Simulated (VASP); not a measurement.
Crystal: Na2ZrO2.

```
CELL_PARAMETERS angstrom
2.56262 1.47953 3.79955
-2.56262 1.47953 3.79955
0.00000 -2.95906 3.79955
ATOMIC_POSITIONS crystal
Na 0.77938 0.77938 0.77938
Na 0.22062 0.22062 0.22062
Zr 0.50000 0.50000 0.50000
O 0.06380 0.06380 0.06380
O 0.93620 0.93620 0.93620
```

The cell was generated, and may not be a known phase.

| Item | Value |
| --- | --- |
| Program | VASP 6.6.1 |
| Task | relaxation of cell and atoms |
| Functional | PBE |
| Potentials or basis | VASP PAW PBE potentials, release 64 (Na_pv, Zr_sv, O) |
| Cutoff | 600 eV |
| k mesh | 6 × 6 × 6 |
| Occupations | gaussian, width 0.1 eV |
| Spin | no spin polarisation |

At the start: pressure 8.6 GPa; volume 17.29 Å³/atom.

Where does the relaxation end?

Over 40 steps the energy falls by 2078.2 meV/atom and the volume is 13.91 Å³/atom (-19.5 %); space group R-3m (No. 166, to 0.1 Å) before and after.

Step by step:
| step | energy change (eV) | largest force (eV/Å) | pressure (GPa) | volume (Å³) |
| --- | --- | --- | --- | --- |
| 1 | 0.0000 | 4.3322 | 8.59 | 86.44 |
| 2 | -0.4927 | 6.6064 | 3.23 | 98.20 |
| 3 | -0.9071 | 2.5210 | 2.55 | 92.26 |
| 4 | -1.0736 | 0.6661 | -3.67 | 98.04 |
| 5 | -1.0943 | 0.7045 | -2.11 | 95.99 |
| 6 | -1.1722 | 0.6306 | -1.98 | 93.93 |
| 7 | -1.3740 | 0.6940 | -1.17 | 87.94 |
| 8 | -1.4947 | 2.2955 | 3.23 | 76.71 |
| 9 | -1.5134 | 1.6780 | 1.17 | 80.50 |
| 10 | -1.5383 | 1.8038 | 1.27 | 80.04 |
| 11 | -1.6234 | 2.2466 | 1.57 | 78.66 |
| 12 | -1.8458 | 3.2529 | 2.32 | 75.93 |
| 13 | -2.4561 | 4.6878 | 4.36 | 70.62 |
| 14 | -3.3986 | 4.2486 | 13.42 | 60.56 |
| 15 | -3.4192 | 4.1770 | 13.83 | 60.32 |
| 16 | -3.4707 | 3.9519 | 14.90 | 59.62 |
| 17 | -3.5229 | 4.2371 | 17.38 | 58.22 |
| 18 | -3.5820 | 4.2131 | 17.22 | 58.24 |
| 19 | -3.7568 | 4.1396 | 16.79 | 58.32 |
| 20 | -4.0962 | 3.9877 | 15.92 | 58.46 |
| 21 | -4.7338 | 3.6824 | 14.36 | 58.74 |
| 22 | -5.8526 | 3.0716 | 11.66 | 59.22 |
| 23 | -7.5256 | 2.1220 | 8.60 | 59.94 |
| 24 | -9.1020 | 1.5315 | 9.76 | 60.45 |
| 25 | -9.1987 | 1.6932 | 12.24 | 60.34 |
| 26 | -9.1834 | 1.7934 | 13.42 | 60.26 |
| 27 | -9.4009 | 1.6509 | 7.67 | 62.42 |
| 28 | -9.6113 | 1.2842 | -4.93 | 69.05 |
| 29 | -9.6161 | 1.3281 | -3.53 | 68.13 |
| 30 | -9.7210 | 1.2282 | -3.17 | 68.04 |
| 31 | -9.9888 | 0.8501 | -1.89 | 67.77 |
| 32 | -10.2471 | 0.5668 | 1.74 | 67.23 |
| 33 | -10.3419 | 0.3900 | 0.44 | 68.60 |
| 34 | -10.3789 | 0.2314 | -1.02 | 70.16 |
| 35 | -10.3791 | 0.2269 | -0.90 | 70.03 |
| 36 | -10.3857 | 0.1625 | 1.07 | 69.06 |
| 37 | -10.3859 | 0.1719 | 0.77 | 69.20 |
| 38 | -10.3902 | 0.0539 | 0.04 | 69.56 |
| 39 | -10.3903 | 0.0543 | -0.10 | 69.63 |
| 40 | -10.3909 | 0.0356 | -0.06 | 69.55 |

Final structure:
```xyz
5
Lattice="1.8418 1.0634 5.9185 -1.8418 1.0634 5.9185 0.0000 -2.1267 5.9185" Properties=species:S:1:pos:R:3 pbc="T T T"
Na    0.0000    0.0000   12.7408
Na    0.0000    0.0000    5.0146
Zr    0.0000    0.0000    8.8777
O     0.0000    0.0000    2.2488
O     0.0000    0.0000   15.5066
```

Caveat: the volume moved by over 15 % at a fixed basis, so the end points are rough.

Time and hardware: the PBE cell relaxation behind this (5 atoms in its input) took 16 min of wall time on one MPI rank of Intel Xeon 6975P-C (Granite Rapids). The command was `mpirun -np 1 vasp_std > vasp.out`. The host was shared with other jobs.
